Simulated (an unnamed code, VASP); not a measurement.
## RuBr2 in VASP and in the unnamed code

The input POSCAR:

```
RuBr2
1.0
    3.7442279224      0.0000000000      0.0000000000
   -1.8721139612      3.2425964984      0.0000000000
    0.0000000000      0.0000000000     30.2001116944
Ru Br
1 2
Direct
    0.0000000000      0.0000000000      0.2980121428
    0.3333333333      0.6666666667      0.3423956968
    0.6666666667      0.3333333333      0.2536285889
```

INCAR.step1

```
SYSTEM = RuBr2
PREC = Accurate ; ENCUT = 520
ISMEAR = 0 ; SIGMA = 0.01
LREAL = .False. ; LASPH = .True.
NELM = 100 ; LDIPOL = .True.
IDIPOL = 3 ; DIPOL = 0.5 0.5 0.298
NBANDS = 21 ; GGA = PE
ALGO = Normal ; EDIFF = 1E-4
LWAVE = .True. ; LCHARG = .False.
```

INCAR.step2

```
SYSTEM = RuBr2
PREC = Accurate ; ENCUT = 520
EDIFF = 1E-6 ; ISMEAR = 0
SIGMA = 0.01 ; LREAL = .False.
LASPH = .True. ; NELM = 100
ALGO = Normal ; ISIF = 2
LWAVE = .False. ; LCHARG = .True.
LDIPOL = .True. ; IDIPOL = 3
DIPOL = 0.5 0.5 0.298 ; METAGGA = R2SCAN
LMIXTAU = .True. ; LELF = .True.
LVHAR = .True. ; LVACPOTAV = .True.
NBANDS = 21 ; ISTART = 1
```

Contents of KPOINTS:

```
regular mesh
0
Gamma
  12 12 1
  0 0 0
```

Input for the unnamed code:

```yaml
crystal:
  lattice:
    - [3.7442279224, 0.0, 0.0]
    - [-1.8721139612, 3.2425964984, 0.0]
    - [0.0, 0.0, 30.2001116944]
  atoms:
    - { symbol: Ru, position: [0.0, 0.0, 0.2980121428] }
    - { symbol: Br, position: [0.3333333333, 0.6666666667, 0.3423956968] }
    - { symbol: Br, position: [0.6666666667, 0.3333333333, 0.2536285889] }
  periodic: [true, true, false]
kpoints:
  mp_grid: { grid: [12, 12, 1] }
  band_path:
    path:
      - [0.0, 0.0, 0.0]
      - [0.5, 0.0, 0.0]
      - [0.3333333333, 0.3333333333, 0.0]
      - [-0.005208, 0.244792, 0.0]
      - [0.0, 0.226563, 0.0]
      - [0.0, 0.25, 0.0]
    npoints: 1
hamiltonian:
  xc: r2scan
scf:
  occupations: { method: fixed }
  n_extra_bands: 4
output:
  forces: true
  stress: true
  eigenvalues: true
```

Alike in both runs: task single point; functional r2SCAN; k mesh 12 × 12 × 1; no spin polarisation.

```csv
,VASP,unnamed code
version,VASP 6.6.1,unnamed code
potentials or method,"VASP PAW PBE potentials, release 64 (Ru_pv, Br)","plane waves, PAW"
plane-wave cutoff (eV),520,500
occupations,"gaussian, width 0.01 eV",fixed
valence electrons in the cell,28,30
```

|  | VASP | unnamed code | unnamed code less VASP |
| --- | --- | --- | --- |
| gap on the k mesh at the Fermi level (eV) | 1.55 | 1.55 | +0.007 |
| rms of the force components (eV/Å) | 0.009 | 0.001 | -0.0078 |

VASP's potentials were made for PBE, not for r2SCAN. Atom by atom the forces differ by 0.010 eV/Å (rms over components). VASP's potentials hold 28 valence electrons a cell and the unnamed code's 30, so a difference there can come from the potentials and not from the codes.

Cost of the runs:

- unnamed code: 11 s of wall time on 2 threads of an AMD EPYC 7R13 (Zen 3), started by `dft run input.yaml --threads 2 --pin off --max-ram 18432MiB --backend cpu --events-out ev --progress --plain --runs-dir out`.

Each run was timed once on a shared host, so it is rough. A time includes anything else that the run computed. The unnamed code was a development build. These times show the scale of the cost.
